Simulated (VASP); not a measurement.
# Re (P6/mmm) in VASP: a series of runs

The runs below take Re through single point, with LDA.

Everything below comes from runs of VASP 6.6.1. Logs are shortened: lines on timing, memory, paths and dates and some standing lists are left out, and cuts for length are marked.

## Step 1: The cell of the first run

The structure is hexagonal, space group P6/mmm (No. 191). The conventional cell has a = 4.319 Å, b = 4.319 Å, c = 2.704 Å, α = 90.00°, β = 90.00°, γ = 120.00°. Re (site symmetry 6/mmm) has 14 Re at 2.70 to 2.84 Å within 3.6 Å. Within 3.3 Å of Re (site symmetry -6m2) lie 11 Re at 2.49 to 2.84 Å.

This isn't the form of Re at room conditions, which is hcp.

## Step 2: Single point, LDA

File INCAR:

```
SYSTEM = Re
PREC     = Accurate       ! precision mode
ENCUT    = 520            ! plane-wave cutoff, eV
EDIFF    = 1E-6           ! SCF threshold, eV
ISMEAR   = -1             ! smearing method
SIGMA    = 0.1            ! smearing width, eV
LREAL    = .FALSE.        ! projectors in reciprocal space
LASPH    = .TRUE.         ! aspherical terms in the spheres
NELM     = 60             ! most SCF steps
ALGO     = Normal         ! electronic algorithm
ISIF     = 2              ! what is computed and relaxed
LWAVE    = .FALSE.        ! write WAVECAR
LCHARG   = .TRUE.         ! write CHGCAR
GGA      = CA             ! functional
LELF     = .TRUE.         ! ELF
LVHAR    = .TRUE.       
NBANDS   = 18             ! bands
```

File KPOINTS:

```
regular mesh
0
G
  8 8 12
  0 0 0
```

File POSCAR:

```
Re
1.0
    4.3187063922      0.0000000000      0.0000000000
   -2.1593531961      3.7401094471      0.0000000000
    0.0000000000      0.0000000000      2.7038121703
Re
3
Direct
    0.0000000000      0.0000000000      0.0000000000
    0.3333333333      0.6666666667      0.5000000000
    0.6666666667      0.3333333333      0.5000000000
```

Potentials or basis: VASP PAW LDA potentials, release 64 (Re).

Command:

```bash
cat potpaw_LDA.64/Re/POTCAR > POTCAR
mpirun -np 1 vasp_std > vasp.out
```

OUTCAR:

```text
SYSTEM = Re
   PREC = Accurate
   ENCUT = 520
   EDIFF = 1E-6
   ISMEAR = -1
   LREAL = .FALSE.
   LASPH = .TRUE.
   NELM = 60
   ISIF = 2
   GGA = CA

 ion  position               nearest neighbor table
   1  0.000  0.000  0.000-   2 2.84   3 2.84   2 2.84   3 2.84   2 2.84   2 2.84   3 2.84   3 2.84
                             3 2.84   3 2.84   2 2.84   2 2.84
   2  0.333  0.667  0.500-   3 2.49   3 2.49   3 2.49   1 2.84   1 2.84   1 2.84   1 2.84   1 2.84
                             1 2.84
   3  0.667  0.333  0.500-   2 2.49   2 2.49   2 2.49   1 2.84   1 2.84   1 2.84   1 2.84   1 2.84
                             1 2.84

  LATTYP: Found a hexagonal cell.
 ALAT       =     4.3187063922
 C/A-ratio  =     0.6260699211

  Lattice vectors:

 A1 = (   4.3187063922,   0.0000000000,   0.0000000000)
 A2 = (  -2.1593531961,   3.7401094471,   0.0000000000)
 A3 = (   0.0000000000,   0.0000000000,   2.7038121703)

Analysis of symmetry for initial positions (statically):
=====================================================================
 Subroutine PRICEL returns:
 Original cell was already a primitive cell.

 Routine SETGRP: Setting up the symmetry group for a
 hexagonal supercell.

 Subroutine GETGRP returns: Found 24 space group operations
 (whereof 24 operations were pure point group operations)
 out of a pool of 24 trial point group operations.

The static configuration has the point symmetry D_6h.

Analysis of symmetry for dynamics (positions and initial velocities):
=====================================================================
 Subroutine PRICEL returns:
 Original cell was already a primitive cell.

 Routine SETGRP: Setting up the symmetry group for a
 hexagonal supercell.

 Subroutine GETGRP returns: Found 24 space group operations
 (whereof 24 operations were pure point group operations)
 out of a pool of 24 trial point group operations.

The dynamic configuration has the point symmetry D_6h.

 Subroutine INISYM returns: Found 24 space group operations
 (whereof 24 operations are pure point group operations),
 and found     1 'primitive' translations

----------------------------------------------------------------------------------------

                                     Primitive cell

  volume of cell :      43.6731

  direct lattice vectors                    reciprocal lattice vectors
     4.318706392  0.000000000  0.000000000     0.231550819  0.133685927  0.000000000
    -2.159353196  3.740109447  0.000000000     0.000000000  0.267371855  0.000000000
     0.000000000  0.000000000  2.703812170     0.000000000  0.000000000  0.369848176

  length of vectors
     4.318706392  4.318706392  2.703812170     0.267371855  0.267371855  0.369848176

  position of ions in fractional coordinates (direct lattice)
     0.000000000  0.000000000  0.000000000
     0.333333333  0.666666667  0.500000000
     0.666666667  0.333333333  0.500000000

  ion indices of the primitive-cell ions
   primitive index   ion index
                 1           1
                 2           2
                 3           3

----------------------------------------------------------------------------------------

 KPOINTS: regular mesh

Automatic generation of k-mesh.
 Grid dimensions read from file:
 generate k-points for:    8    8   12

 Generating k-lattice:

  Cartesian coordinates                     Fractional coordinates (reciprocal lattice)
     0.028943852  0.016710741  0.000000000     0.125000000  0.000000000  0.000000000
     0.000000000  0.033421482  0.000000000     0.000000000  0.125000000  0.000000000
     0.000000000  0.000000000  0.030820681     0.000000000  0.000000000  0.083333333

  Length of vectors
     0.033421482  0.033421482  0.030820681

  Shift w.r.t. Gamma in fractional coordinates (k-lattice)
     0.000000000  0.000000000  0.000000000

 Subroutine IBZKPT returns following result:
 ===========================================

 Found     70 irreducible k-points:

 Following reciprocal coordinates:
            Coordinates               Weight
  0.000000  0.000000  0.000000      1.000000
  0.125000  0.000000  0.000000      6.000000
  0.250000  0.000000  0.000000      6.000000
  0.375000  0.000000  0.000000      6.000000
  0.500000  0.000000  0.000000      3.000000
  0.125000  0.125000  0.000000      6.000000
[... 16 lines left out ...]
  0.250000  0.000000  0.166667     12.000000
  0.375000  0.000000  0.166667     12.000000
 [... further k-points ...]
   k-points           NKPTS =     70   k-points in BZ     NKDIM =     70   number of bands    NBANDS=     18
   number of dos      NEDOS =    301   number of ions     NIONS =      3
   total plane-waves  NPLWV =  20480
   dimension x,y,z NGX =    32 NGY =   32 NGZ =   20
   dimension x,y,z NGXF=    64 NGYF=   64 NGZF=   40
   ions per type =               3
   NGX,Y,Z   is equivalent  to a cutoff of  12.32, 12.32, 12.30 a.u.
   NGXF,Y,Z  is equivalent  to a cutoff of  24.64, 24.64, 24.59 a.u.
 SYSTEM =  Re
   PREC   = accura    normal or accurate (medium, high low for compatibility)
   ISTART =      0    job   : 0-new  1-cont  2-samecut
   ICHARG =      2    charge: 1-file 2-atom 10-const
   ISPIN  =      1    spin polarized calculation?
   LNONCOLLINEAR =      F non collinear calculations
   LSORBIT =      F    spin-orbit coupling
   LASPH  =      T    aspherical Exc in radial PAW
   ENCUT  =  520.0 eV  38.22 Ry    6.18 a.u.   8.03  8.03  5.03*2*pi/ulx,y,z
   NELM   =     60;   NELMIN=  2; NELMDL= -5     # of ELM steps
   EDIFF  = 0.1E-05   stopping-criterion for ELM
   LREAL  =      F    real-space projection
   EDIFFG = 0.1E-04   stopping-criterion for IOM
   NSW    =      0    number of steps for IOM
   IBRION =     -1    ionic relax: 0-MD 1-quasi-New 2-CG
   NFREE  =      0    steps in history (QN), initial steepest desc. (CG)
   ISIF   =      2    stress and relaxation
   ISYM   =      2    0-nonsym 1-usesym 2-fastsym
   POTIM  = 0.5000    time-step for ionic-motion
   TEBEG  =    0.0;   TEEND  =   0.0 temperature during run
   PSTRESS=    0.0 pullay stress
   NELECT =      21.0000    total number of electrons
   NUPDOWN=      -1.0000    fix difference up-down
   EMIN   =  10.00;   EMAX   =-10.00  energy-range for DOS
   EFERMI =   0.00;   METHOD = LEGACY
   ISMEAR =    -1;   SIGMA  =   0.10  broadening in eV -4-tet -1-fermi 0-gaus
   EFERMI_NEDOS =   21; number of points for ismear=-14 and -15
   IALGO  =     38    algorithm
   IMIX   =      4    mixing-type and parameters
     AMIX     =   0.40;   BMIX     =  1.00
     AMIX_MAG =   1.60;   BMIX_MAG =  1.00
  volume/ion in A,a.u.               =      14.56        98.24
  Fermi-wavevector in a.u.,A,eV,Ry     =   1.282556  2.423680 22.380911  1.644951
  Thomas-Fermi vector in A             =   2.414861
   LORBIT       =      0    0 simple, 1 ext, 2 COOP (PROOUT), +10 PAW based schemes
   GGA     = CA    functional components
   LHFCALC =     F    Hartree Fock is set to
   AEXX    =    0.0000 exact exchange contribution
   IVDW    =     0    specifies the selected vdW correction
   LEPSILON=     F    determine dielectric tensor
   LRPA    =     F    only Hartree local field effects (RPA)
 non-spin polarized calculation
  energy-cutoff  :      520.00
  volume of cell :       43.67
 maximum number of plane-waves:      1194
   NGX = 17   NGY = 17   NGZ = 11

 number of electron      20.9999999 magnetization

 Free energy of the ion-electron system (eV)
  ---------------------------------------------------
  ext. energy  EPLUGINS =         0.00000000
  ---------------------------------------------------
  free energy    TOTEN  =       -40.79378516 eV

  energy without entropy =      -40.72158016  energy(sigma->0) =      -40.75768266

 E-fermi :   8.0535     XC(G=0): -13.8817

 val. band max:        8.0479302054   @ k =   0.2500   0.0000   0.2500
 cond. band min:       8.0661156642   @ k =   0.3750   0.1250   0.4167
 fundamental gap:      0.0181854588
 Fermi energy:         8.0534708577

 k-point     1 :       0.0000    0.0000    0.0000
  band No.  band energies     occupation
      1      -1.8660      2.00000
      2       1.9830      2.00000
      3       4.8066      2.00000
      4       5.1738      2.00000
      5       5.1738      2.00000
      6       5.1764      2.00000
[... 10 lines left out ...]
     17      16.6614      0.00000
     18      18.2698      0.00000

 k-point     2 :       0.1250    0.0000    0.0000
  band No.  band energies     occupation
      1      -1.5997      2.00000
      2       2.0716      2.00000
      3       3.8800      2.00000
      4       4.5611      2.00000
      5       4.5743      2.00000
      6       5.6892      2.00000
[... 10 lines left out ...]
     17      16.6435      0.00000
     18      17.3893      0.00000

 k-point     3 :       0.2500    0.0000    0.0000
  band No.  band energies     occupation
      1      -0.8511      2.00000
      2       2.0920      2.00000
      3       2.9428      2.00000
      4       3.8725      2.00000
      5       4.2827      2.00000
      6       5.5520      2.00000
[... 10 lines left out ...]
     17      14.7231      0.00000
     18      15.3559      0.00000

 k-point     4 :       0.3750    0.0000    0.0000
  band No.  band energies     occupation
      1       0.2229      2.00000
      2       1.5590      2.00000
      3       2.4859      2.00000
      4       3.7139      2.00000
      5       4.2629      2.00000
      6       5.0336      2.00000
[... 375 lines left out ...]
      4       3.9451      2.00000
      5       4.3829      2.00000
      6       4.8110      2.00000
[... 10 lines left out ...]
     17      16.4080      0.00000
     18      17.5173      0.00000

 k-point    23 :       0.2500    0.0000    0.1667
  band No.  band energies     occupation
      1      -0.0869      2.00000
      2       2.7886      2.00000
      3       3.4610      2.00000
      4       3.8699      2.00000
      5       3.9055      2.00000
      6       5.1967      2.00000
[... 10 lines left out ...]
     17      15.0945      0.00000
     18      16.3049      0.00000

 k-point    24 :       0.3750    0.0000    0.1667
  band No.  band energies     occupation
      1       0.9175      2.00000
      2       2.1705      2.00000
      3       3.1296      2.00000
      4       3.9779      2.00000
      5       4.0217      2.00000
      6       5.3441      2.00000
[... 10 lines left out ...]
     17      13.2379      0.00000
     18      14.8113      0.00000

 [... further k-points ...]

------------------------ aborting loop because EDIFF is reached ----------------------------------------

  FORCE on cell =-STRESS in cart. coord.  units (eV):
  Direction    XX          YY          ZZ          XY          YZ          ZX
  --------------------------------------------------------------------------------------
  -------------------------------------------------------------------------------------
  Total        0.2297417      0.2297417      0.4394124      0.0000000     -0.0000000      0.0000000
  in kB        8.4282220      8.4282220     16.1201232      0.0000000     -0.0000000      0.0000000
  external PRESSURE =      10.9921891 kB  Pullay stress =       0.0000000 kB

 VOLUME and BASIS-vectors are now :
 -----------------------------------------------------------------------------
  energy-cutoff  :      520.00
  volume of cell :       43.67
      direct lattice vectors                 reciprocal lattice vectors
     4.318706392  0.000000000  0.000000000     0.231550819  0.133685927  0.000000000
    -2.159353196  3.740109447  0.000000000     0.000000000  0.267371855  0.000000000
     0.000000000  0.000000000  2.703812170     0.000000000  0.000000000  0.369848176

 POSITION                                       TOTAL-FORCE (eV/Angst)
 -----------------------------------------------------------------------------------
      0.00000      0.00000      0.00000         0.000000      0.000000      0.000000
     -0.00000      2.49341      1.35191         0.000000      0.000000      0.000000
      2.15935      1.24670      1.35191        -0.000000     -0.000000      0.000000
 -----------------------------------------------------------------------------------
    total drift:                               -0.000000      0.000000      0.000000

  FREE ENERGIE OF THE ION-ELECTRON SYSTEM (eV)
  ---------------------------------------------------
  free  energy   TOTEN  =       -40.7937851612 eV

  energy  without entropy=      -40.7215801572  energy(sigma->0) =      -40.75768266
```

Wall time 18 s (1 thread of Intel Xeon 8481C, shared host); peak memory 0.17 GiB.

What came out:

| Quantity | Value |
| --- | --- |
| Free energy | -40.7938 eV |
| Pressure | 1.1 GPa |
| Band gap on the k mesh | zero (an odd number of electrons rules out a gap without spin polarisation) |

Stress tensor (GPa, compression positive):
```
0.84 0.00 0.00
0.00 0.84 0.00
0.00 0.00 1.61
```

Levels at points of the mesh, in eV from the Fermi level:
| k point | band 7 | band 8 | band 9 | band 10 | band 11 | band 12 | band 13 | band 14 |
| --- | --- | --- | --- | --- | --- | --- | --- | --- |
| (0.00, 0.00, 0.00) | -2.88 | -2.01 | -0.86 | -0.86 | -0.01 | -0.01 | 0.05 | 0.05 |
| (0.50, 0.00, 0.00) | -2.57 | -1.87 | -1.57 | 0.30 | 0.32 | 1.17 | 2.12 | 3.13 |
| (0.00, 0.00, 0.50) | -1.03 | -1.03 | -0.79 | -0.79 | 2.93 | 2.93 | 3.96 | 3.96 |
| (0.50, 0.00, 0.50) | -2.37 | -1.20 | -0.85 | -0.30 | 0.83 | 2.16 | 3.34 | 3.59 |

Caveat: spin-orbit coupling is left out, which moves the levels of the heavy elements.

## Step 3: Single point, LDA (13.39 Å³/atom)

This run uses another cell than the first one, of 13.39 Å³/atom.

File INCAR:

```
PREC     = Accurate       # precision mode
ENCUT    = 520            # plane-wave cutoff, eV
EDIFF    = 1E-6           # SCF threshold, eV
ISMEAR   = -1             # smearing method
SIGMA    = 0.1            # smearing width, eV
LREAL    = False          # projectors in reciprocal space
LASPH    = True           # aspherical terms in the spheres
NELM     = 100            # most SCF steps
ALGO     = Normal         # electronic algorithm
ISIF     = 2              # what is computed and relaxed
LWAVE    = False          # write WAVECAR
LCHARG   = True           # write CHGCAR
LELF     = True           # ELF
LVHAR    = True         
NBANDS   = 18             # bands
```

File KPOINTS:

```
Automatic mesh
0
Gamma
  10 10 13
```

File POSCAR:

```
Re
1.0
    4.2003255807      0.0000000000      0.0000000000
   -2.1001627904      3.6375886571      0.0000000000
    0.0000000000      0.0000000000      2.6296975050
Re
3
Direct
    0.0000000000      0.0000000000      0.0000000000
    0.3333333333      0.6666666667      0.5000000000
    0.6666666667      0.3333333333      0.5000000000
```

Potentials or basis: VASP PAW LDA potentials, release 64 (Re).

Command:

```bash
cat potpaw_LDA.64/Re/POTCAR > POTCAR
mpirun -np 1 vasp_std > vasp.out
```

OUTCAR:

```text
PREC = Accurate
   ENCUT = 520
   EDIFF = 1E-6
   ISMEAR = -1
   LREAL = False
   LASPH = True
   NELM = 100
   ISIF = 2

 ion  position               nearest neighbor table
   1  0.000  0.000  0.000-   2 2.76   3 2.76   2 2.76   3 2.76   3 2.76   3 2.76   2 2.76   2 2.76
                             3 2.76   3 2.76   2 2.76   2 2.76
   2  0.333  0.667  0.500-   3 2.43   3 2.43   3 2.43   1 2.76   1 2.76   1 2.76   1 2.76   1 2.76
                             1 2.76
   3  0.667  0.333  0.500-   2 2.43   2 2.43   2 2.43   1 2.76   1 2.76   1 2.76   1 2.76   1 2.76
                             1 2.76

  LATTYP: Found a hexagonal cell.
 ALAT       =     4.2003255807
[... 701 lines left out ...]
  --------------------------------------------------------------------------------------
  -------------------------------------------------------------------------------------
  Total       10.5119930     10.5119930      9.8039636     -0.0000000      0.0000000      0.0000000
  in kB      419.1730059    419.1730059    390.9398464     -0.0000000      0.0000000      0.0000000
  external PRESSURE =     409.7619527 kB  Pullay stress =       0.0000000 kB

 VOLUME and BASIS-vectors are now :
 -----------------------------------------------------------------------------
  energy-cutoff  :      520.00
  volume of cell :       40.18
      direct lattice vectors                 reciprocal lattice vectors
     4.200325581  0.000000000  0.000000000     0.238076783  0.137453695  0.000000000
    -2.100162790  3.637588657  0.000000000     0.000000000  0.274907389  0.000000000
     0.000000000  0.000000000  2.629697505     0.000000000  0.000000000  0.380271875

 POSITION                                       TOTAL-FORCE (eV/Angst)
 -----------------------------------------------------------------------------------
      0.00000      0.00000      0.00000         0.000000      0.000000      0.000000
     -0.00000      2.42506      1.31485        -0.000000      0.000000      0.000000
      2.10016      1.21253      1.31485         0.000000      0.000000     -0.000000
 -----------------------------------------------------------------------------------
    total drift:                               -0.000000      0.000000      0.000000

  FREE ENERGIE OF THE ION-ELECTRON SYSTEM (eV)
  ---------------------------------------------------
  free  energy   TOTEN  =       -40.3692874470 eV

  energy  without entropy=      -40.3108849489  energy(sigma->0) =      -40.34008620
```

OSZICAR:

```text
N       E                     dE             d eps       ncg     rms          rms(c)
DAV:   1     0.196826998444E+03    0.19683E+03   -0.87615E+03  4300   0.118E+03
DAV:   2    -0.238282520372E+02   -0.22066E+03   -0.20065E+03  5134   0.559E+02
DAV:   3    -0.415188986152E+02   -0.17691E+02   -0.16273E+02  5802   0.187E+02
DAV:   4    -0.422265868154E+02   -0.70769E+00   -0.68678E+00  5796   0.337E+01
DAV:   5    -0.422394288870E+02   -0.12842E-01   -0.12777E-01  5814   0.498E+00    0.622E+01
DAV:   6    -0.409031463158E+02    0.13363E+01   -0.12139E+00  5874   0.152E+01    0.300E+01
DAV:   7    -0.405268729767E+02    0.37627E+00   -0.17104E+00  6300   0.182E+01    0.391E+00
DAV:   8    -0.403755051383E+02    0.15137E+00   -0.63799E-01  6260   0.109E+01    0.114E+00
DAV:   9    -0.403695205850E+02    0.59846E-02   -0.21286E-02  5464   0.135E+00    0.113E-01
DAV:  10    -0.403693668270E+02    0.15376E-03   -0.77027E-04  5836   0.407E-01    0.134E-01
DAV:  11    -0.403692870447E+02    0.79782E-04   -0.14682E-04  5328   0.109E-01    0.136E-02
DAV:  12    -0.403692874470E+02   -0.40228E-06   -0.43319E-06  4586   0.299E-02
   1 F= -.40369287E+02 E0= -.40340086E+02  d E =-.584025E-01
```

stdout:

```text
POSCAR found type information on POSCAR Re
 POSCAR found :  1 types and       3 ions
 scaLAPACK will be used
 LDA part: xc-table for (Slater(with rela. corr.)+CA(PZ))
 , standard interpolation
 POSCAR, INCAR and KPOINTS ok, starting setup
 FFT: planning ... GRIDC
 FFT: planning ... GRID_SOFT
 FFT: planning ... GRID
 WAVECAR not read
 entering main loop
```

It took 52 s on 1 thread of Intel Xeon 8481C, shared host; peak memory 0.18 GiB.

Results:

- Free energy: -40.3693 eV
- Pressure: 41.0 GPa
- Band gap on the k mesh: zero (an odd number of electrons rules out a gap without spin polarisation)

Levels at points of the mesh, in eV from the Fermi level:
```tsv
k point	band 9	band 10	band 11	band 12	band 13	band 14
(0.00, 0.00, 0.00)	-1.02	-1.02	-0.08	-0.08	-0.01	-0.01
(0.50, 0.00, 0.00)	-1.83	0.28	0.32	1.42	2.39	3.52
```

Caveat: the cell stands under pressure; spin-orbit coupling is left out, which moves the levels of the heavy elements.

The gap in the log of VASP goes by the Fermi energy; the results here count the filled bands.